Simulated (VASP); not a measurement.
Write the native input for VASP 6.6.1 that does the following.

| Quantity | Value |
| --- | --- |
| Task | single point |
| Functional | r2SCAN |
| Potentials or basis | VASP PAW PBE potentials, release 64 (Pd, Cl, O, H) |
| Cutoff | 520 eV |
| k mesh | 3 × 3 × 1, shifted |
| Occupations | fermi-dirac, width 0.016 eV |
| Spin | collinear spin |
| Starting moments | [1.2, 0.24, 0.18, 0.0, 0.07, 0.0, 0.0, 0.0, 0.0] μB |
| Dipole correction | no |
| Further INCAR settings | ALGO = Normal; EDIFF = 1e-07; NBANDS = 34 |

H4PdCl2O2, a slab with vacuum:

```
CELL_PARAMETERS angstrom
6.42487 0.00000 0.00000
-1.24190 5.72446 0.00000
0.00000 0.00000 12.59948
ATOMIC_POSITIONS crystal
Pd 0.81906 0.01885 0.15620
Cl 0.07233 0.34982 0.17376
Cl 0.69554 0.69030 0.05693
O 0.25616 0.86254 0.05258
O 0.53232 0.15380 0.17119
H 0.36317 0.78432 0.02466
H 0.14778 0.73624 0.08033
H 0.41298 0.05539 0.13028
H 0.55448 0.31134 0.14308
```

One way to write it, as run:

POSCAR

```
H4PdCl2O2
1.0
    6.4248740000      0.0000000000      0.0000000000
   -1.2419000000      5.7244620000      0.0000000000
    0.0000000000      0.0000000000     12.5994850000
Pd Cl O H
1 2 2 4
Direct
    0.8190641082      1.0188473086      0.1561998573
    0.0723257082      0.3498227182      0.1737566588
    0.6955371809      0.6903027897      0.0569310622
    0.2561621093      0.8625401376      0.0525842827
    0.5323217490      0.1538000542      0.1711884088
    0.3631651115      0.7843221108      0.0246610908
    0.1477770313      0.7362436400      0.0803329313
    0.4129769309      0.0553927993      0.1302836936
    0.5544750708      0.3113444415      0.1430820144
```

INCAR.step1

```
SYSTEM = H4PdCl2O2
ALGO = Normal
EDIFF = 1E-4
ENCUT = 520
GGA = PE
ISMEAR = -1
ISPIN = 2
LASPH = .TRUE.
LCHARG = .FALSE.
LMAXMIX = 4
LREAL = .FALSE.
LWAVE = .TRUE.
MAGMOM = 1.2 0.24 0.18 0 0.07 0 0 0 0
NBANDS = 34
NELM = 150
PREC = Accurate
SIGMA = 0.016
```

INCAR.step2

```
SYSTEM = H4PdCl2O2
ALGO = Normal
EDIFF = 1E-7
ENCUT = 520
ISIF = 2
ISMEAR = -1
ISPIN = 2
ISTART = 1
LASPH = .TRUE.
LCHARG = .FALSE.
LMAXMIX = 4
LMIXTAU = .TRUE.
LORBIT = 11
LREAL = .FALSE.
LWAVE = .FALSE.
MAGMOM = 1.2 0.24 0.18 0 0.07 0 0 0 0
METAGGA = R2SCAN
NBANDS = 34
NELM = 150
PREC = Accurate
SIGMA = 0.016
```

KPOINTS

```
Automatic mesh
0
Gamma
  3 3 1
  0.5 0.5 0
```

Potentials or basis: VASP PAW PBE potentials, release 64 (Pd, Cl, O, H).

Launch:

```sh
$ cat potpaw_PBE.64/Pd/POTCAR potpaw_PBE.64/Cl/POTCAR potpaw_PBE.64/O/POTCAR potpaw_PBE.64/H/POTCAR > POTCAR
$ cp INCAR.step1 INCAR
$ mpirun -np 1 vasp_std > vasp.out
$ cp INCAR.step2 INCAR
$ mpirun -np 1 vasp_std > vasp.out
```

It gave:

- Largest force: 0.185 eV/Å
- Band gap on the k mesh: 0.71 eV
- Net moment: 2.00 μB per cell
- Site moments: Pd +1.28; Cl +0.23, +0.17; O +0.00, +0.13; H +0.00 μB
- Valence electrons inside the program's atomic spheres: Pd 9.10; Cl 5.12, 5.13; O 5.23, 5.21; H 0.75, 0.69, 0.74 (each value once)

Caveat: there is no dipole correction, which matters where the two faces differ; the PAW data sets were made with another functional, which shifts forces and pressure a little.

It took 40 min on 1 thread of Intel(R) Xeon(R) Platinum 8259CL CPU @ 2.50GHz (Skylake/Cascade Lake), on a shared host, peak memory 0.89 GiB.
